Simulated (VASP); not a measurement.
ZrSi10N16 (a cell with a defect): single point with LDA

ZrSi10N16 (a cell with a defect):

```
Si Zr N
1.0
     7.66339    0.00000    0.00000
    -3.83169    6.63669    0.00000
     0.00000    0.00000    5.85228
Si Zr N
10 1 16
Cartesian
  -1.4733 5.5258 2.2923
  4.1160 3.9245 0.7810
  -0.1302 2.6965 2.1865
  1.6051 5.0334 2.1946
  5.3479 1.0566 0.6899
  -1.5470 5.5372 5.0766
  4.0185 3.7944 3.6784
  -0.2675 2.7998 5.0411
  1.5384 4.6661 5.0846
  5.2004 1.0990 3.6989
  2.2111 1.6877 0.5575
  -0.0441 4.4630 2.1972
  4.1427 2.2339 0.8363
  4.8489 4.4105 2.2528
  -1.6084 6.2896 0.7589
  2.4975 4.6040 0.7582
  1.4333 2.2359 2.2018
  -0.8879 2.0745 0.6682
  5.3124 0.1417 2.1826
  -0.1918 4.5241 5.1263
  3.9582 2.1644 3.8026
  4.7747 4.4383 5.1357
  -1.5832 6.4215 3.6849
  2.5131 4.6958 3.6103
  1.3915 2.7899 4.9781
  -0.9847 2.1084 3.6144
  5.3162 0.0494 5.1248
```

```json
{"Program": "VASP 6.6.1", "Task": "single point", "Functional": "LDA", "Potentials or basis": "VASP PAW LDA potentials, release 64 (Si, Zr_sv, N)", "Cutoff": "520 eV", "k mesh": "1 × 1 × 1, shifted", "Occupations": "fermi-dirac, width 0.01 eV", "Spin": "no spin polarisation", "Dipole correction": "no", "Charge": "-4", "Further INCAR settings": "ALGO = Normal; EDIFF = 1e-06; NBANDS = 85; NELECT = 136.0"}
```

| Quantity | Value |
| --- | --- |
| Largest force | 0.415 eV/Å |

Forces on the atoms (eV/Å):
```
Si  -0.027 -0.058 -0.048
Si   0.004 -0.027 -0.020
Si   0.054  0.031  0.035
Si   0.047 -0.038  0.027
Si   0.016  0.038  0.061
Si  -0.047 -0.029  0.058
Si  -0.048 -0.058  0.011
Si   0.093  0.036 -0.016
Si   0.045 -0.123 -0.008
Si  -0.019  0.085 -0.070
Zr  -0.055  0.163 -0.036
N   -0.039  0.005  0.051
N   -0.016  0.074 -0.110
N    0.050  0.035 -0.069
N    0.123 -0.130 -0.004
N   -0.044 -0.121  0.058
N   -0.242  0.098 -0.173
N   -0.080 -0.026  0.057
N   -0.030  0.063 -0.034
N   -0.008 -0.108  0.030
N    0.330  0.136 -0.052
N    0.073 -0.009 -0.011
N    0.106 -0.402 -0.001
N   -0.140 -0.128  0.014
N   -0.029  0.221  0.161
N   -0.065  0.035  0.077
N   -0.052  0.238  0.013
```

Levels at points of the mesh, in eV from the Fermi level:
```tsv
k point	band 64	band 65	band 66	band 67	band 68	band 69	band 70	band 71	band 72	band 73
(0.25, 0.25, 0.25)	-1.19	-0.90	-0.71	-0.49	-0.32	3.27	3.57	3.83	4.20	4.43
```

Wall time 4.8 min on 1 thread of Intel(R) Xeon(R) Processor (Emerald Rapids), on a shared host, peak memory 0.39 GiB.

Caveat: the cell carries a net charge on a neutralising background, which shifts energy and pressure; the cell is charged against a uniform background, so pressure and absolute levels hang on convention.
